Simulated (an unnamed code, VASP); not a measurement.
Two plane-wave programs on Au

The input INCAR:

```
PREC = Accurate
ENCUT = 520
EDIFF = 1E-6
ISMEAR = -1
SIGMA = 0.1
LREAL = False
LASPH = True
NELM = 100
ALGO = Normal
ISIF = 2
LWAVE = False
LCHARG = True
GGA = CA
LELF = True
LVHAR = True
NBANDS = 18
```

File KPOINTS:

```
regular mesh
0
Gamma
  14 14 8
```

Contents of POSCAR:

```
Au
1.0
    2.9488334453      0.0000000000      0.0000000000
   -1.4744167226      2.5537646752      0.0000000000
    0.0000000000      0.0000000000      4.9326990490
Au
2
Direct
    0.3333333333      0.6666666667      0.2500000000
    0.6666666667      0.3333333333      0.7500000000
```

Input for the unnamed code:

```yaml
crystal:
  lattice:
    - [2.9488334453, 0.0, 0.0]
    - [-1.4744167226, 2.5537646752, 0.0]
    - [0.0, 0.0, 4.932699049]
  atoms:
    - { symbol: Au, position: [0.3333333333, 0.6666666667, 0.25] }
    - { symbol: Au, position: [0.6666666667, 0.3333333333, 0.75] }
hamiltonian:
  xc: lda
  pseudopotentials:
    kind: paw
    paw:
      Au: "pseudopotentials/Au.paw"
basis:
  ecutwfc: 420
  fft_grid_basis: typed
kpoints:
  mp_grid: { grid: [14, 14, 8], shift: [0, 0, 0] }
magnetization:
  spin_polarized: false
scf:
  occupations: { method: fermi_dirac, width: 0.1 }
  lower_state_search: "off"
output:
  stress: true
  write_density: true
  write_potential: true
  elf: true
  volumetric_format: npy
```

Alike in both runs: task single point; functional LDA; k mesh 14 × 14 × 8; occupations fermi-dirac, width 0.1 eV; no spin polarisation.

|  | VASP | unnamed code |
| --- | --- | --- |
| version | VASP 6.6.1 | unnamed code |
| potentials or method | VASP PAW LDA potentials, release 64 (Au), cutoff 520 eV | plane waves (420 eV) with PAW, scalar-relativistic |
| valence electrons in the cell | 22 | 38 |

|  | VASP | unnamed code | unnamed code less VASP |
| --- | --- | --- | --- |
| pressure (GPa) | -15.2 | -15.6 | -0.34 |
| traceless stress, the component that is largest in VASP (GPa) | 0.49 | 0.58 | +0.091 |

LDA's correlation is that of Perdew and Zunger in VASP and of Perdew and Wang (1992) in the unnamed code. VASP's potentials hold 22 valence electrons a cell and the unnamed code's 38, so a difference there can come from the potentials and not from the codes.

Spin-orbit coupling is off throughout.

Time and hardware:

- unnamed code: 3.1 s of wall time on 2 threads of an Arm Neoverse V1.

Each run was timed once on a shared host, so it is rough. A run may also have computed things that aren't shown. The unnamed code was a development build. These times show the scale of the cost.
